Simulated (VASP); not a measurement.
# Ti3GePt (Pm-3m) in VASP: single point with PBE

Aim: the single point of Ti3GePt with PBE.

All numbers are computed with VASP 6.6.1; they aren't measurements. Logs are shortened: lines on timing, memory, paths and dates and some standing lists are left out, and cuts for length are marked.

## Step 1: The cell of the first run

It takes space group Pm-3m (No. 221, cubic). Conventional cell: a = 4.238 Å, b = 4.238 Å, c = 4.238 Å, α = 90.00°, β = 90.00°, γ = 90.00°. Ti (site symmetry 4/mmm) has 2 Ge at 2.12 Å within 2.8 Å. Within 2.8 Å of Ge (site symmetry m-3m) lie 6 Ti at 2.12 Å. Within 3.9 Å of Pt (site symmetry m-3m) lie 12 Ti at 3.00 Å and 8 Ge at 3.67 Å.

The cell was generated, and may not be a known phase.

## Step 2: Single point, PBE

Input file INCAR:

```
SYSTEM = Ti3GePt
ALGO = All
EDIFF = 1E-6
ENCUT = 620
GGA = PE
GGA_COMPAT = .False.
ISEARCH = 1
ISIF = 2
ISMEAR = 0
KPAR = 4
LASPH = .True.
LCHARG = .False.
LREAL = .False.
LWAVE = .False.
NBANDS = 38
NELM = 300
PREC = Accurate
SIGMA = 0.1
```

Input file KPOINTS:

```
k-points
0
Gamma
  4 4 4
  0 0 0
```

Input file POSCAR:

```
Ti3GePt
1.0
    4.2380258600      0.0000000000      0.0000000000
    0.0000000000      4.2380258600      0.0000000000
    0.0000000000      0.0000000000      4.2380258600
Ti Ge Pt
3 1 1
Direct
    0.0000000000      0.5000000000      0.5000000000
    0.5000000000      0.0000000000      0.5000000000
    0.5000000000      0.5000000000      0.0000000000
    0.5000000000      0.5000000000      0.5000000000
    0.0000000000      0.0000000000      0.0000000000
```

Potentials or basis: VASP PAW PBE potentials, release 64 (Ti_sv, Ge_d, Pt).

On the command line:

```bash
> cat potpaw_PBE.64/Ti_sv/POTCAR potpaw_PBE.64/Ge_d/POTCAR potpaw_PBE.64/Pt/POTCAR > POTCAR
> mpirun -np 4 vasp_std > vasp.out
```

OUTCAR:

```text
SYSTEM = Ti3GePt
   EDIFF = 1E-6
   ENCUT = 620
   GGA = PE
   ISIF = 2
   ISMEAR = 0
   LASPH = .True.
   LREAL = .False.
   NELM = 300
   PREC = Accurate

 ion  position               nearest neighbor table
   1  0.000  0.500  0.500-   4 2.12   4 2.12   5 3.00   5 3.00   5 3.00   5 3.00
   2  0.500  0.000  0.500-   4 2.12   4 2.12   5 3.00   5 3.00   5 3.00   5 3.00
   3  0.500  0.500  0.000-   4 2.12   4 2.12   5 3.00   5 3.00   5 3.00   5 3.00
   4  0.500  0.500  0.500-   1 2.12   2 2.12   3 2.12   3 2.12   2 2.12   1 2.12
   5  0.000  0.000  0.000-   1 3.00   2 3.00   3 3.00   1 3.00   2 3.00   1 3.00   3 3.00   1 3.00
                             2 3.00   3 3.00   2 3.00   3 3.00

  LATTYP: Found a simple cubic cell.
 ALAT       =     4.2380258600

  Lattice vectors:

 A1 = (   4.2380258600,   0.0000000000,   0.0000000000)
 A2 = (   0.0000000000,   4.2380258600,   0.0000000000)
 A3 = (   0.0000000000,   0.0000000000,   4.2380258600)

Analysis of symmetry for initial positions (statically):
=====================================================================
 Subroutine PRICEL returns:
 Original cell was already a primitive cell.

 Routine SETGRP: Setting up the symmetry group for a
 simple cubic supercell.

 Subroutine GETGRP returns: Found 48 space group operations
 (whereof 48 operations were pure point group operations)
 out of a pool of 48 trial point group operations.

The static configuration has the point symmetry O_h .

Analysis of symmetry for dynamics (positions and initial velocities):
=====================================================================
 Subroutine PRICEL returns:
 Original cell was already a primitive cell.

 Routine SETGRP: Setting up the symmetry group for a
 simple cubic supercell.

 Subroutine GETGRP returns: Found 48 space group operations
 (whereof 48 operations were pure point group operations)
 out of a pool of 48 trial point group operations.

The dynamic configuration has the point symmetry O_h .

 Subroutine INISYM returns: Found 48 space group operations
 (whereof 48 operations are pure point group operations),
 and found     1 'primitive' translations

----------------------------------------------------------------------------------------

                                     Primitive cell

  volume of cell :      76.1186

  direct lattice vectors                    reciprocal lattice vectors
     4.238025860  0.000000000  0.000000000     0.235958919  0.000000000  0.000000000
     0.000000000  4.238025860  0.000000000     0.000000000  0.235958919  0.000000000
     0.000000000  0.000000000  4.238025860     0.000000000  0.000000000  0.235958919

  length of vectors
     4.238025860  4.238025860  4.238025860     0.235958919  0.235958919  0.235958919

  position of ions in fractional coordinates (direct lattice)
     0.000000000  0.500000000  0.500000000
     0.500000000  0.000000000  0.500000000
     0.500000000  0.500000000  0.000000000
     0.500000000  0.500000000  0.500000000
     0.000000000  0.000000000  0.000000000

  ion indices of the primitive-cell ions
   primitive index   ion index
                 1           1
                 2           2
                 3           3
                 4           4
                 5           5

----------------------------------------------------------------------------------------

 KPOINTS: k-points

Automatic generation of k-mesh.
 Grid dimensions read from file:
 generate k-points for:    4    4    4

 Generating k-lattice:

  Cartesian coordinates                     Fractional coordinates (reciprocal lattice)
     0.058989730  0.000000000  0.000000000     0.250000000  0.000000000  0.000000000
     0.000000000  0.058989730  0.000000000     0.000000000  0.250000000  0.000000000
     0.000000000  0.000000000  0.058989730     0.000000000  0.000000000  0.250000000

  Length of vectors
     0.058989730  0.058989730  0.058989730

  Shift w.r.t. Gamma in fractional coordinates (k-lattice)
     0.000000000  0.000000000  0.000000000

 Subroutine IBZKPT returns following result:
 ===========================================

 Found     10 irreducible k-points:

 Following reciprocal coordinates:
            Coordinates               Weight
  0.000000  0.000000  0.000000      1.000000
  0.250000  0.000000  0.000000      6.000000
  0.500000  0.000000  0.000000      3.000000
  0.250000  0.250000  0.000000     12.000000
  0.500000  0.250000  0.000000     12.000000
  0.500000  0.500000  0.000000      3.000000
  0.250000  0.250000  0.250000      8.000000
  0.500000  0.250000  0.250000     12.000000
  0.500000  0.500000  0.250000      6.000000
  0.500000  0.500000  0.500000      1.000000
   k-points           NKPTS =     10   k-points in BZ     NKDIM =     10   number of bands    NBANDS=     38
   number of dos      NEDOS =    301   number of ions     NIONS =      5
   total plane-waves  NPLWV =  46656
   dimension x,y,z NGX =    36 NGY =   36 NGZ =   36
   dimension x,y,z NGXF=    72 NGYF=   72 NGZF=   72
   ions per type =               3   1   1
   NGX,Y,Z   is equivalent  to a cutoff of  14.12, 14.12, 14.12 a.u.
   NGXF,Y,Z  is equivalent  to a cutoff of  28.24, 28.24, 28.24 a.u.
 SYSTEM =  Ti3GePt
   PREC   = accura    normal or accurate (medium, high low for compatibility)
   ISTART =      0    job   : 0-new  1-cont  2-samecut
   ICHARG =      2    charge: 1-file 2-atom 10-const
   ISPIN  =      1    spin polarized calculation?
   LNONCOLLINEAR =      F non collinear calculations
   LSORBIT =      F    spin-orbit coupling
   LASPH  =      T    aspherical Exc in radial PAW
   ENCUT  =  620.0 eV  45.57 Ry    6.75 a.u.   8.60  8.60  8.60*2*pi/ulx,y,z
   NELM   =    300;   NELMIN=  2; NELMDL= -5     # of ELM steps
   EDIFF  = 0.1E-05   stopping-criterion for ELM
   LREAL  =      F    real-space projection
   EDIFFG = 0.1E-04   stopping-criterion for IOM
   NSW    =      0    number of steps for IOM
   IBRION =     -1    ionic relax: 0-MD 1-quasi-New 2-CG
   NFREE  =      0    steps in history (QN), initial steepest desc. (CG)
   ISIF   =      2    stress and relaxation
   ISYM   =      2    0-nonsym 1-usesym 2-fastsym
   POTIM  = 0.5000    time-step for ionic-motion
   TEBEG  =    0.0;   TEEND  =   0.0 temperature during run
   PSTRESS=    0.0 pullay stress
   NELECT =      60.0000    total number of electrons
   NUPDOWN=      -1.0000    fix difference up-down
   EMIN   =  10.00;   EMAX   =-10.00  energy-range for DOS
   EFERMI =   0.00;   METHOD = LEGACY
   ISMEAR =     0;   SIGMA  =   0.10  broadening in eV -4-tet -1-fermi 0-gaus
   EFERMI_NEDOS =   21; number of points for ismear=-14 and -15
   IALGO  =     58    algorithm
   IMIX   =      4    mixing-type and parameters
     AMIX     =   0.40;   BMIX     =  1.00
     AMIX_MAG =   1.60;   BMIX_MAG =  1.00
  volume/ion in A,a.u.               =      15.22       102.73
  Fermi-wavevector in a.u.,A,eV,Ry     =   1.512266  2.857769 31.115840  2.286950
  Thomas-Fermi vector in A             =   2.622214
   LORBIT       =      0    0 simple, 1 ext, 2 COOP (PROOUT), +10 PAW based schemes
   GGA     = PE    functional components
   LHFCALC =     F    Hartree Fock is set to
   AEXX    =    0.0000 exact exchange contribution
   IVDW    =     0    specifies the selected vdW correction
   LEPSILON=     F    determine dielectric tensor
   LRPA    =     F    only Hartree local field effects (RPA)
 non-spin polarized calculation
 Gauss-broadening in eV      SIGMA  =   0.10
  energy-cutoff  :      620.00
  volume of cell :       76.12
 maximum number of plane-waves:      2721
 NGX is ok and might be reduce to    36

 number of electron      59.9999972 magnetization

 Free energy of the ion-electron system (eV)
  ---------------------------------------------------
  ext. energy  EPLUGINS =         0.00000000
  ---------------------------------------------------
  free energy    TOTEN  =       -30.06635949 eV

  energy without entropy =      -30.05623729  energy(sigma->0) =      -30.06129839

 E-fermi :   9.3380     XC(G=0): -12.3074

 val. band max:        9.2538039414   @ k =   0.5000   0.5000   0.2500
 cond. band min:       9.4310366779   @ k =   0.5000   0.2500   0.0000
 fundamental gap:      0.1772327365
 Fermi energy:         9.3380393322

 k-point     1 :       0.0000    0.0000    0.0000
  band No.  band energies     occupation
      1     -47.3233      2.00000
      2     -47.2263      2.00000
      3     -47.2263      2.00000
      4     -23.8907      2.00000
      5     -23.8907      2.00000
      6     -23.8907      2.00000
[... 30 lines left out ...]
     37      11.9622      0.00000
     38      12.7105      0.00000

 k-point     2 :       0.2500    0.0000    0.0000
  band No.  band energies     occupation
      1     -47.3103      2.00000
      2     -47.2370      2.00000
      3     -47.2261      2.00000
      4     -23.8962      2.00000
      5     -23.8668      2.00000
      6     -23.8668      2.00000
[... 30 lines left out ...]
     37      11.9038      0.00000
     38      12.4584      0.00000

 k-point     3 :       0.5000    0.0000    0.0000
  band No.  band energies     occupation
      1     -47.2908      2.00000
      2     -47.2542      2.00000
      3     -47.2260      2.00000
      4     -23.9020      2.00000
      5     -23.8388      2.00000
      6     -23.8388      2.00000
[... 30 lines left out ...]
     37      11.5838      0.00000
     38      11.8534      0.00000

 k-point     4 :       0.2500    0.2500    0.0000
  band No.  band energies     occupation
      1     -47.2986      2.00000
      2     -47.2401      2.00000
      3     -47.2323      2.00000
      4     -23.9669      2.00000
      5     -23.8417      2.00000
      6     -23.8009      2.00000
[... 30 lines left out ...]
     37      12.0295      0.00000
     38      12.2140      0.00000

 k-point     5 :       0.5000    0.2500    0.0000
  band No.  band energies     occupation
      1     -47.2802      2.00000
      2     -47.2540      2.00000
      3     -47.2344      2.00000
      4     -24.0091      2.00000
      5     -23.8119      2.00000
      6     -23.7627      2.00000
[... 30 lines left out ...]
     37      11.8514      0.00000
     38      11.8807      0.00000

 k-point     6 :       0.5000    0.5000    0.0000
  band No.  band energies     occupation
      1     -47.2584      2.00000
      2     -47.2539      2.00000
      3     -47.2539      2.00000
      4     -24.0790      2.00000
      5     -23.7788      2.00000
      6     -23.7214      2.00000
[... 30 lines left out ...]
     37      11.6493      0.00000
     38      12.2003      0.00000

 k-point     7 :       0.2500    0.2500    0.2500
  band No.  band energies     occupation
      1     -47.2886      2.00000
      2     -47.2400      2.00000
      3     -47.2400      2.00000
      4     -24.0421      2.00000
      5     -23.7858      2.00000
      6     -23.7858      2.00000
[... 30 lines left out ...]
     37      11.8656      0.00000
     38      11.8697      0.00000

 k-point     8 :       0.5000    0.2500    0.2500
  band No.  band energies     occupation
      1     -47.2723      2.00000
      2     -47.2539      2.00000
      3     -47.2399      2.00000
      4     -24.0996      2.00000
      5     -23.7649      2.00000
      6     -23.7491      2.00000
[... 30 lines left out ...]
     37      11.8955      0.00000
     38      11.9125      0.00000

 k-point     9 :       0.5000    0.5000    0.2500
  band No.  band energies     occupation
      1     -47.2560      2.00000
      2     -47.2538      2.00000
      3     -47.2538      2.00000
      4     -24.1728      2.00000
      5     -23.7437      2.00000
      6     -23.7211      2.00000
[... 30 lines left out ...]
     37      11.8633      0.00000
     38      12.0630      0.00000

 k-point    10 :       0.5000    0.5000    0.5000
  band No.  band energies     occupation
      1     -47.2537      2.00000
      2     -47.2537      2.00000
      3     -47.2537      2.00000
      4     -24.2532      2.00000
      5     -23.7209      2.00000
      6     -23.7209      2.00000
[... 30 lines left out ...]
     37      12.0734      0.00000
     38      12.1233      0.00000

------------------------ aborting loop because EDIFF is reached ----------------------------------------

  FORCE on cell =-STRESS in cart. coord.  units (eV):
  Direction    XX          YY          ZZ          XY          YZ          ZX
  --------------------------------------------------------------------------------------
  -------------------------------------------------------------------------------------
  Total       21.2539560     21.2539560     21.2539560      0.0000000      0.0000000     -0.0000000
  in kB      447.3624755    447.3624755    447.3624755      0.0000000      0.0000000     -0.0000000
  external PRESSURE =     447.3624755 kB  Pullay stress =       0.0000000 kB

 VOLUME and BASIS-vectors are now :
 -----------------------------------------------------------------------------
  energy-cutoff  :      620.00
  volume of cell :       76.12
      direct lattice vectors                 reciprocal lattice vectors
     4.238025860  0.000000000  0.000000000     0.235958919  0.000000000  0.000000000
     0.000000000  4.238025860  0.000000000     0.000000000  0.235958919  0.000000000
     0.000000000  0.000000000  4.238025860     0.000000000  0.000000000  0.235958919

 POSITION                                       TOTAL-FORCE (eV/Angst)
 -----------------------------------------------------------------------------------
      0.00000      2.11901      2.11901         0.000000      0.000000      0.000000
      2.11901      0.00000      2.11901         0.000000      0.000000      0.000000
      2.11901      2.11901      0.00000         0.000000      0.000000      0.000000
      2.11901      2.11901      2.11901         0.000000      0.000000      0.000000
      0.00000      0.00000      0.00000         0.000000      0.000000      0.000000
 -----------------------------------------------------------------------------------
    total drift:                                0.000000      0.000000      0.000000

  FREE ENERGIE OF THE ION-ELECTRON SYSTEM (eV)
  ---------------------------------------------------
  free  energy   TOTEN  =       -30.0663594868 eV

  energy  without entropy=      -30.0562391316  energy(sigma->0) =      -30.06129931
```

Run time: 15 s. Hardware: 4 MPI ranks of AMD EPYC 9R45 (Zen 5), shared host; peak memory 0.23 GiB.

Results:

```yaml
Free_energy: -30.0664 eV
Pressure: 44.7 GPa
Band_gap_on_the_k_mesh: zero (bands 30 and 31 overlap by 0.93 eV)
```

Levels at points of the mesh, in eV from the Fermi level:
```tsv
k point	band 27	band 28	band 29	band 30	band 31	band 32	band 33	band 34
(0.00, 0.00, 0.00)	-0.60	-0.44	-0.44	-0.44	0.98	0.98	2.09	2.09
(0.50, 0.00, 0.00)	-1.16	-0.88	-0.88	-0.79	-0.79	1.07	1.57	1.72
(0.50, 0.50, 0.00)	-2.17	-0.94	-0.94	-0.40	0.68	0.68	0.76	0.76
(0.50, 0.50, 0.50)	-2.37	0.14	0.14	0.14	0.56	0.56	0.56	1.74
```

Caveat: the k points lie up to 0.37 Å⁻¹ apart, too coarse for converged energies and pressures of a metal; spin-orbit coupling is left out, which moves the levels of the heavy elements.

The gap in the log of VASP goes by the Fermi energy; the results here count the filled bands.